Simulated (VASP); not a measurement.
Crystal: AlAs.

```xyz
2
Lattice="0.0000 2.7726 2.7726 2.7726 0.0000 2.7726 2.7726 2.7726 0.0000" Properties=species:S:1:pos:R:3 pbc="T T T"
As    4.1589    4.1589    4.1589
Al    0.0000    0.0000    0.0000
```

This cell differs from its parent crystal: volume scaled by 0.94.

Base run:

```yaml
Program: VASP 6.6.1
Functional: PBEsol
Potentials_or_basis: VASP PAW PBE potentials, release 64 (As, Al)
Cutoff: 500 eV
k_mesh: 8 × 8 × 8
Occupations: fermi-dirac, width 0.05 eV
Spin: no spin polarisation
```

Its results: band gap on the k mesh 1.21 eV, indirect (least direct gap 2.47 eV); pressure 6.2 GPa.

Q: The run is repeated on the same cell with these changes: functional from PBEsol to BLYP. What comes out?

A: Band gap on the k mesh 1.59 eV, indirect (least direct gap 2.64 eV); pressure 11.2 GPa.

BLYP binds less tightly than PBEsol, so the same cell stands under more pressure.

Caveats: the PAW data sets were made with another functional, which shifts forces and pressure a little.

A k mesh can miss the band edges.

Wall time of the runs with 2 atoms in the input: PBEsol single point, 14 s on one MPI rank of Intel Xeon 6975P-C; BLYP single point, 18 s on one MPI rank of Intel Xeon Platinum 8488C (Sapphire Rapids). The times give a sense of scale, and aren't a controlled comparison. The hosts were shared, so the times are rough.
